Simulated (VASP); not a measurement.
# MoH3 (P-3m1) in VASP: notebook

Runs on MoH3. Level: PBE. Tasks: single point.

Everything below comes from runs of VASP 6.6.1. Logs are shortened: lines on timing, memory, paths and dates and some standing lists are left out, and cuts for length are marked.

## 1. The cell of the first run

The structure is trigonal, space group P-3m1 (No. 164). Conventional cell: a = 3.689 Å, b = 3.689 Å, c = 3.754 Å, α = 90.00°, β = 90.00°, γ = 120.00°. Within 2.9 Å of H (site symmetry 3m) lie 6 H at 2.19 to 2.37 Å and 3 Mo at 2.52 Å. Within 2.5 Å of H (site symmetry -3m) lie 2 Mo at 1.88 Å and 6 H at 2.19 Å. Within 2.6 Å of Mo (site symmetry -3m) lie 8 H at 1.88 to 2.52 Å.

The cell was generated, and may not be a known phase.

## 2. Single point, PBE

File INCAR:

```
PREC = Accurate
ENCUT = 500
EDIFF = 1E-6
ISMEAR = 0
SIGMA = 0.1
LREAL = F
LASPH = T
NELM = 120
ALGO = Normal
ISIF = 2
LWAVE = F
LCHARG = T
GGA = PE
LELF = T
LVHAR = T
NBANDS = 16
GGA_COMPAT = F
```

File KPOINTS:

```
regular mesh
0
Gamma
  6 6 4
```

File POSCAR:

```
MoH3
1.0
    3.6889748800      0.0000000000      0.0000000000
   -1.8444874400      3.1947459600      0.0000000000
    0.0000000000      0.0000000000      3.7535645100
H Mo
3 1
Direct
    0.3333333300      0.6666666700      0.6397387800
    0.6666666700      0.3333333300      0.3602612200
    0.0000000000      0.0000000000      0.5000000000
    0.0000000000      0.0000000000      0.0000000000
```

Potentials or basis: VASP PAW PBE potentials, release 64 (H, Mo_sv).

Command:

```bash
$ cat potpaw_PBE.64/H/POTCAR potpaw_PBE.64/Mo_sv/POTCAR > POTCAR
$ mpirun -np 1 vasp_std > vasp.out
```

OUTCAR:

```text
PREC = Accurate
   ENCUT = 500
   EDIFF = 1E-6
   ISMEAR = 0
   LREAL = F
   LASPH = T
   NELM = 120
   ISIF = 2
   GGA = PE

 ion  position               nearest neighbor table
   1  0.333  0.667  0.640-
   2  0.667  0.333  0.360-
   3  0.000  0.000  0.500-   4 1.88   4 1.88
   4  0.000  0.000  0.000-   3 1.88   3 1.88

  LATTYP: Found a hexagonal cell.
 ALAT       =     3.6889748800
 C/A-ratio  =     1.0175088289

  Lattice vectors:

 A1 = (   3.6889748800,   0.0000000000,   0.0000000000)
 A2 = (  -1.8444874400,   3.1947459600,   0.0000000000)
 A3 = (   0.0000000000,   0.0000000000,   3.7535645100)

Analysis of symmetry for initial positions (statically):
=====================================================================
 Subroutine PRICEL returns:
 Original cell was already a primitive cell.

 Routine SETGRP: Setting up the symmetry group for a
 hexagonal supercell.

 Subroutine GETGRP returns: Found 12 space group operations
 (whereof 12 operations were pure point group operations)
 out of a pool of 24 trial point group operations.

The static configuration has the point symmetry D_3d.

Analysis of symmetry for dynamics (positions and initial velocities):
=====================================================================
 Subroutine PRICEL returns:
 Original cell was already a primitive cell.

 Routine SETGRP: Setting up the symmetry group for a
 hexagonal supercell.

 Subroutine GETGRP returns: Found 12 space group operations
 (whereof 12 operations were pure point group operations)
 out of a pool of 24 trial point group operations.

The dynamic configuration has the point symmetry D_3d.

 Subroutine INISYM returns: Found 12 space group operations
 (whereof 12 operations are pure point group operations),
 and found     1 'primitive' translations

----------------------------------------------------------------------------------------

                                     Primitive cell

  volume of cell :      44.2370

  direct lattice vectors                    reciprocal lattice vectors
     3.688974880  0.000000000  0.000000000     0.271078018  0.156506967  0.000000000
    -1.844487440  3.194745960  0.000000000     0.000000000  0.313013934  0.000000000
     0.000000000  0.000000000  3.753564510     0.000000000  0.000000000  0.266413431

  length of vectors
     3.688974880  3.688974880  3.753564510     0.313013934  0.313013934  0.266413431

  position of ions in fractional coordinates (direct lattice)
     0.333333330  0.666666670  0.639738780
     0.666666670  0.333333330  0.360261220
     0.000000000  0.000000000  0.500000000
     0.000000000  0.000000000  0.000000000

  ion indices of the primitive-cell ions
   primitive index   ion index
                 1           1
                 2           2
                 3           3
                 4           4

----------------------------------------------------------------------------------------

 KPOINTS: regular mesh

Automatic generation of k-mesh.
 Grid dimensions read from file:
 generate k-points for:    6    6    4

 Generating k-lattice:

  Cartesian coordinates                     Fractional coordinates (reciprocal lattice)
     0.045179670  0.026084494  0.000000000     0.166666667  0.000000000  0.000000000
     0.000000000  0.052168989  0.000000000     0.000000000  0.166666667  0.000000000
     0.000000000  0.000000000  0.066603358     0.000000000  0.000000000  0.250000000

  Length of vectors
     0.052168989  0.052168989  0.066603358

  Shift w.r.t. Gamma in fractional coordinates (k-lattice)
     0.000000000  0.000000000  0.000000000

 Subroutine IBZKPT returns following result:
 ===========================================

 Found     24 irreducible k-points:

 Following reciprocal coordinates:
            Coordinates               Weight
  0.000000  0.000000  0.000000      1.000000
  0.166667 -0.000000  0.000000      6.000000
  0.333333 -0.000000  0.000000      6.000000
  0.500000  0.000000  0.000000      3.000000
  0.166667  0.166667  0.000000      6.000000
  0.333333  0.166667  0.000000     12.000000
[... 16 lines left out ...]
  0.333333  0.166667  0.500000     12.000000
  0.333333  0.333333  0.500000      2.000000
   k-points           NKPTS =     24   k-points in BZ     NKDIM =     24   number of bands    NBANDS=     16
   number of dos      NEDOS =    301   number of ions     NIONS =      4
   total plane-waves  NPLWV =  21952
   dimension x,y,z NGX =    28 NGY =   28 NGZ =   28
   dimension x,y,z NGXF=    56 NGYF=   56 NGZF=   56
   ions per type =               3   1
   NGX,Y,Z   is equivalent  to a cutoff of  12.62, 12.62, 12.40 a.u.
   NGXF,Y,Z  is equivalent  to a cutoff of  25.24, 25.24, 24.80 a.u.
 SYSTEM =  unknown system
   PREC   = accura    normal or accurate (medium, high low for compatibility)
   ISTART =      0    job   : 0-new  1-cont  2-samecut
   ICHARG =      2    charge: 1-file 2-atom 10-const
   ISPIN  =      1    spin polarized calculation?
   LNONCOLLINEAR =      F non collinear calculations
   LSORBIT =      F    spin-orbit coupling
   LASPH  =      T    aspherical Exc in radial PAW
   ENCUT  =  500.0 eV  36.75 Ry    6.06 a.u.   6.73  6.73  6.84*2*pi/ulx,y,z
   NELM   =    120;   NELMIN=  2; NELMDL= -5     # of ELM steps
   EDIFF  = 0.1E-05   stopping-criterion for ELM
   LREAL  =      F    real-space projection
   EDIFFG = 0.1E-04   stopping-criterion for IOM
   NSW    =      0    number of steps for IOM
   IBRION =     -1    ionic relax: 0-MD 1-quasi-New 2-CG
   NFREE  =      0    steps in history (QN), initial steepest desc. (CG)
   ISIF   =      2    stress and relaxation
   ISYM   =      2    0-nonsym 1-usesym 2-fastsym
   POTIM  = 0.5000    time-step for ionic-motion
   TEBEG  =    0.0;   TEEND  =   0.0 temperature during run
   PSTRESS=    0.0 pullay stress
   NELECT =      17.0000    total number of electrons
   NUPDOWN=      -1.0000    fix difference up-down
   EMIN   =  10.00;   EMAX   =-10.00  energy-range for DOS
   EFERMI =   0.00;   METHOD = LEGACY
   ISMEAR =     0;   SIGMA  =   0.10  broadening in eV -4-tet -1-fermi 0-gaus
   EFERMI_NEDOS =   21; number of points for ismear=-14 and -15
   IALGO  =     38    algorithm
   IMIX   =      4    mixing-type and parameters
     AMIX     =   0.40;   BMIX     =  1.00
     AMIX_MAG =   1.60;   BMIX_MAG =  1.00
  volume/ion in A,a.u.               =      11.06        74.63
  Fermi-wavevector in a.u.,A,eV,Ry     =   1.190225  2.249200 19.274506  1.416636
  Thomas-Fermi vector in A             =   2.326315
   LORBIT       =      0    0 simple, 1 ext, 2 COOP (PROOUT), +10 PAW based schemes
   GGA     = PE    functional components
   LHFCALC =     F    Hartree Fock is set to
   AEXX    =    0.0000 exact exchange contribution
   IVDW    =     0    specifies the selected vdW correction
   LEPSILON=     F    determine dielectric tensor
   LRPA    =     F    only Hartree local field effects (RPA)
 non-spin polarized calculation
 Gauss-broadening in eV      SIGMA  =   0.10
  energy-cutoff  :      500.00
  volume of cell :       44.24
 maximum number of plane-waves:      1142
 NGX is ok and might be reduce to    28

 number of electron      16.9999999 magnetization

 Free energy of the ion-electron system (eV)
  ---------------------------------------------------
  ext. energy  EPLUGINS =         0.00000000
  ---------------------------------------------------
  free energy    TOTEN  =       -16.02246328 eV

  energy without entropy =      -15.99594600  energy(sigma->0) =      -16.00920464

 E-fermi :   2.6769     XC(G=0):  -9.6706

 val. band max:        2.6484761407   @ k =   0.3333   0.3333   0.0000
 cond. band min:       2.6870476215   @ k =   0.0000   0.1667   0.2500
 fundamental gap:      0.0385714808
 Fermi energy:         2.6768867734

 k-point     1 :       0.0000    0.0000    0.0000
  band No.  band energies     occupation
      1     -58.6795      2.00000
      2     -32.7092      2.00000
      3     -32.6196      2.00000
      4     -32.6196      2.00000
      5      -4.9684      2.00000
      6      -0.7780      2.00000
[... 8 lines left out ...]
     15      12.7836      0.00000
     16      12.7836      0.00000

 k-point     2 :       0.1667   -0.0000    0.0000
  band No.  band energies     occupation
      1     -58.6786      2.00000
      2     -32.7076      2.00000
      3     -32.6337      2.00000
      4     -32.6232      2.00000
      5      -4.6264      2.00000
      6      -0.7073      2.00000
[... 8 lines left out ...]
     15      11.8445      0.00000
     16      13.3953      0.00000

 k-point     3 :       0.3333   -0.0000    0.0000
  band No.  band energies     occupation
      1     -58.6767      2.00000
      2     -32.7045      2.00000
      3     -32.6616      2.00000
      4     -32.6302      2.00000
      5      -3.7419      2.00000
      6      -0.6805      2.00000
[... 8 lines left out ...]
     15      11.9809      0.00000
     16      14.9347      0.00000

 k-point     4 :       0.5000    0.0000    0.0000
  band No.  band energies     occupation
      1     -58.6757      2.00000
      2     -32.7029      2.00000
      3     -32.6755      2.00000
      4     -32.6338      2.00000
      5      -3.0611      2.00000
      6      -0.8353      2.00000
[... 8 lines left out ...]
     15      12.2604      0.00000
     16      14.2809      0.00000

 k-point     5 :       0.1667    0.1667    0.0000
  band No.  band energies     occupation
      1     -58.6771      2.00000
      2     -32.7053      2.00000
      3     -32.6520      2.00000
      4     -32.6311      2.00000
      5      -4.0062      2.00000
      6      -0.6605      2.00000
[... 8 lines left out ...]
     15      13.1145      0.00000
     16      13.2064      0.00000

 k-point     6 :       0.3333    0.1667    0.0000
  band No.  band energies     occupation
      1     -58.6757      2.00000
      2     -32.7029      2.00000
      3     -32.6685      2.00000
      4     -32.6409      2.00000
      5      -3.1224      2.00000
      6      -0.7309      2.00000
[... 8 lines left out ...]
     15      12.8461      0.00000
     16      14.4604      0.00000

 k-point     7 :       0.3333    0.3333    0.0000
  band No.  band energies     occupation
      1     -58.6753      2.00000
      2     -32.7021      2.00000
      3     -32.6591      2.00000
      4     -32.6591      2.00000
      5      -2.7553      2.00000
      6      -0.5360      2.00000
[... 8 lines left out ...]
     15      14.2237      0.00000
     16      14.2238      0.00000

 k-point     8 :       0.0000    0.0000    0.2500
  band No.  band energies     occupation
      1     -58.6783      2.00000
      2     -32.7385      2.00000
      3     -32.6183      2.00000
      4     -32.6183      2.00000
      5      -4.2149      2.00000
      6      -0.3857      2.00000
[... 8 lines left out ...]
     15      14.2036      0.00000
     16      14.3682      0.00000

 k-point     9 :       0.1667   -0.0000    0.2500
  band No.  band energies     occupation
      1     -58.6774      2.00000
      2     -32.7367      2.00000
      3     -32.6323      2.00000
      4     -32.6219      2.00000
      5      -3.8902      2.00000
      6      -0.2171      2.00000
[... 8 lines left out ...]
     15      13.1196      0.00000
     16      14.5425      0.00000
[... 172 lines left out ...]
 k-point    19 :       0.1667   -0.0000    0.5000
  band No.  band energies     occupation
      1     -58.6762      2.00000
      2     -32.7656      2.00000
      3     -32.6309      2.00000
      4     -32.6205      2.00000
      5      -2.8038      2.00000
      6      -0.3382      2.00000
[... 8 lines left out ...]
     15      14.5217      0.00000
     16      15.1198      0.00000

 k-point    20 :       0.3333   -0.0000    0.5000
  band No.  band energies     occupation
      1     -58.6744      2.00000
      2     -32.7618      2.00000
      3     -32.6584      2.00000
      4     -32.6275      2.00000
      5      -2.1132      2.00000
      6       0.1568      2.00000
[... 8 lines left out ...]
     15      13.4069      0.00000
     16      14.4842      0.00000

 k-point    21 :       0.5000    0.0000    0.5000
  band No.  band energies     occupation
      1     -58.6735      2.00000
      2     -32.7599      2.00000
      3     -32.6721      2.00000
      4     -32.6310      2.00000
      5      -1.3701      2.00000
      6      -0.4855      2.00000
[... 8 lines left out ...]
     15      12.4628      0.00000
     16      14.4242      0.00000

 k-point    22 :       0.1667    0.1667    0.5000
  band No.  band energies     occupation
      1     -58.6748      2.00000
      2     -32.7628      2.00000
      3     -32.6489      2.00000
      4     -32.6284      2.00000
      5      -2.3313      2.00000
      6       0.2495      2.00000
[... 8 lines left out ...]
     15      11.9493      0.00000
     16      14.6283      0.00000

 k-point    23 :       0.3333    0.1667    0.5000
  band No.  band energies     occupation
      1     -58.6734      2.00000
      2     -32.7599      2.00000
      3     -32.6651      2.00000
      4     -32.6380      2.00000
      5      -1.4624      2.00000
      6      -0.0510      2.00000
[... 8 lines left out ...]
     15      10.6972      0.00000
     16      14.8143      0.00000

 k-point    24 :       0.3333    0.3333    0.5000
  band No.  band energies     occupation
      1     -58.6730      2.00000
      2     -32.7589      2.00000
      3     -32.6559      2.00000
      4     -32.6559      2.00000
      5      -0.5006      2.00000
      6      -0.5006      2.00000
[... 8 lines left out ...]
     15       8.2450      0.00000
     16      15.4059      0.00000

------------------------ aborting loop because EDIFF is reached ----------------------------------------

  FORCE on cell =-STRESS in cart. coord.  units (eV):
  Direction    XX          YY          ZZ          XY          YZ          ZX
  --------------------------------------------------------------------------------------
  -------------------------------------------------------------------------------------
  Total       -8.5066934     -8.5066934     -6.7004562      0.0000000      0.0000000      0.0000000
  in kB     -308.0955673   -308.0955673   -242.6772368      0.0000000      0.0000000      0.0000000
  external PRESSURE =    -286.2894571 kB  Pullay stress =       0.0000000 kB

 VOLUME and BASIS-vectors are now :
 -----------------------------------------------------------------------------
  energy-cutoff  :      500.00
  volume of cell :       44.24
      direct lattice vectors                 reciprocal lattice vectors
     3.688974880  0.000000000  0.000000000     0.271078018  0.156506967  0.000000000
    -1.844487440  3.194745960  0.000000000     0.000000000  0.313013934  0.000000000
     0.000000000  0.000000000  3.753564510     0.000000000  0.000000000  0.266413431

 POSITION                                       TOTAL-FORCE (eV/Angst)
 -----------------------------------------------------------------------------------
     -0.00000      2.12983      2.40130         0.000000      0.000000      1.799274
      1.84449      1.06492      1.35226        -0.000000     -0.000000     -1.799274
      0.00000      0.00000      1.87678        -0.000000      0.000000      0.000000
      0.00000      0.00000      0.00000        -0.000000      0.000000      0.000000
 -----------------------------------------------------------------------------------
    total drift:                               -0.000000     -0.000000     -0.000000

  FREE ENERGIE OF THE ION-ELECTRON SYSTEM (eV)
  ---------------------------------------------------
  free  energy   TOTEN  =       -16.0224632811 eV

  energy  without entropy=      -15.9959460000  energy(sigma->0) =      -16.00920464
```

Run time: 23 s. Hardware: 1 thread of Intel Xeon (Emerald Rapids), shared host; peak memory 0.16 GiB.

Results:

```
Free energy            : -16.0225 eV
Pressure               : -28.6 GPa
Largest force          : 1.799 eV/Å
Band gap on the k mesh : zero (an odd number of electrons rules out a gap without spin polarisation)
```

Forces on the atoms (eV/Å):
```
H    0.000  0.000  1.799
H    0.000  0.000 -1.799
H    0.000  0.000  0.000
Mo   0.000  0.000  0.000
```

Levels at points of the mesh, in eV from the Fermi level:
| k point | band 4 | band 5 | band 6 | band 7 | band 8 | band 9 | band 10 | band 11 | band 12 | band 13 |
| --- | --- | --- | --- | --- | --- | --- | --- | --- | --- | --- |
| (0.00, 0.00, 0.00) | -35.30 | -7.65 | -3.45 | -0.34 | -0.34 | 0.65 | 0.65 | 0.70 | 4.78 | 8.19 |
| (0.50, 0.00, 0.00) | -35.31 | -5.74 | -3.51 | -2.93 | -0.46 | 0.45 | 1.04 | 2.15 | 4.00 | 6.47 |
| (0.00, 0.00, 0.50) | -35.29 | -5.72 | -3.42 | -0.21 | -0.21 | 0.06 | 0.06 | 0.48 | 1.82 | 4.96 |
| (0.50, 0.00, 0.50) | -35.31 | -4.05 | -3.16 | -1.35 | -0.44 | -0.31 | 0.61 | 1.08 | 2.85 | 4.03 |

Caveat: the k points lie up to 0.42 Å⁻¹ apart, too coarse for converged energies and pressures of a metal; an odd number of electrons without spin polarisation forces a metal; a magnetic or distorted state may lie lower.

(Part 1 of 2 ends here.)

The gap in the log of VASP goes by the Fermi energy; the results here count the filled bands.